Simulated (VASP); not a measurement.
**Cl: single point with r2SCAN**

The system is Cl.

```
CELL_PARAMETERS angstrom
-1.73160 1.73160 1.73160
1.73160 -1.73160 1.73160
1.73160 1.73160 -1.73160
ATOMIC_POSITIONS crystal
Cl 0.00000 0.00000 0.00000
```

```
Program             : VASP 6.6.1
Task                : single point
Functional          : r2SCAN
Potentials or basis : VASP PAW PBE potentials, release 64 (Cl)
Cutoff              : 520 eV
k mesh              : 22 × 22 × 22
Occupations         : gaussian, width 0.1 eV
Spin                : no spin polarisation
```

* Pressure: -0.2 GPa
* Band gap on the k mesh: zero (an odd number of electrons rules out a gap without spin polarisation)

Levels at points of the mesh, in eV from the Fermi level:
```
           k point  band 1  band 2  band 3  band 4  band 5  band 6  band 7  band 8  band 9
(0.00, 0.00, 0.00)  -16.25    0.71    0.71    0.71   10.96   14.90   14.90   14.90   17.86
(0.50, 0.00, 0.00)  -14.39   -4.77   -0.82    0.46    9.81   11.79   18.97   19.08   19.80
(0.50, 0.50, 0.50)  -13.25   -2.69   -2.69   -2.69    8.30    8.30   22.48   22.48   22.48
```

Wall time 70 s on 1 thread of Intel Xeon 8481C, on a shared host, peak memory 0.18 GiB.

Caveat: the PAW data sets were made with another functional, which shifts forces and pressure a little; an odd number of electrons without spin polarisation forces a metal; a magnetic or distorted state may lie lower.
